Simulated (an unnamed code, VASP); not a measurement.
Two plane-wave programs on Cu

The input INCAR:

```
PREC = Accurate
ENCUT = 600
EDIFF = 1E-6
ISMEAR = -1
SIGMA = 0.05
LREAL = False
LASPH = True
NELM = 80
ALGO = Normal
ISIF = 3
LWAVE = False
LCHARG = False
GGA = B5
ALDAX = 1.0
AGGAX = 1.0
AGGAC = 1.0
ALDAC = 0.0
IVDW = 12
VDW_S6 = 1.0
VDW_S8 = 2.6996
VDW_A1 = 0.4298
VDW_A2 = 4.2359
IBRION = 2
NSW = 80
EDIFFG = -0.03
```

Contents of KPOINTS:

```
Automatic mesh
0
Gamma
  11 11 3
```

POSCAR

```
Cu
1.0
    2.5307600000      0.0000000000      0.0000000000
   -1.2653800000      2.1917100000      0.0000000000
    0.0000000000      0.0000000000      8.2618200000
Cu
4
Direct
    0.0000000000      0.0000000000      0.0000000000
    0.3333333333      0.6666666667      0.2500000000
    0.0000000000      0.0000000000      0.5000000000
    0.6666666667      0.3333333333      0.7500000000
```

Input for the unnamed code:

```yaml
crystal:
  lattice:
    - [2.53076, 0.0, 0.0]
    - [-1.26538, 2.19171, 0.0]
    - [0.0, 0.0, 8.26182]
  atoms:
    - { symbol: Cu, position: [0.0, 0.0, 0.0] }
    - { symbol: Cu, position: [0.3333333333333333, 0.6666666666666666, 0.25] }
    - { symbol: Cu, position: [0.0, 0.0, 0.5] }
    - { symbol: Cu, position: [0.6666666666666666, 0.3333333333333333, 0.75] }
basis:
  ecutwfc: 421.77648681281397
kpoints:
  mp_grid:
    grid: [11, 11, 3]
hamiltonian:
  xc: blyp
  dispersion: d3bj
scf:
  occupations:
    method: fermi_dirac
    width: 0.05
relax:
  f_tol: 0.03
  cell: {}
```

Alike in both runs: task relaxation of cell and atoms; functional BLYP; dispersion D3(BJ); k mesh 11 × 11 × 3; occupations fermi-dirac, width 0.05 eV; no spin polarisation.

|  | VASP | unnamed code |
| --- | --- | --- |
| version | VASP 6.6.1 | unnamed code |
| potentials or method | VASP PAW PBE potentials, release 64 (Cu), cutoff 600 eV | plane waves, PAW |
| valence electrons in the cell | 44 | 76 |

VASP gave:

```
relaxed volume (Å³/atom)                                                      : 11.15
relaxed length of the cell vector where the two differ most in proportion (Å) : 8.248
```

Task: Which values does the unnamed code return?

Result: Relaxed volume (Å³/atom): 11.11; relaxed length of the cell vector where the two differ most in proportion (Å): 8.233.

VASP's potentials were made for PBE, not for BLYP. VASP's potentials hold 44 valence electrons a cell and the unnamed code's 76, so a difference there can come from the potentials and not from the codes.
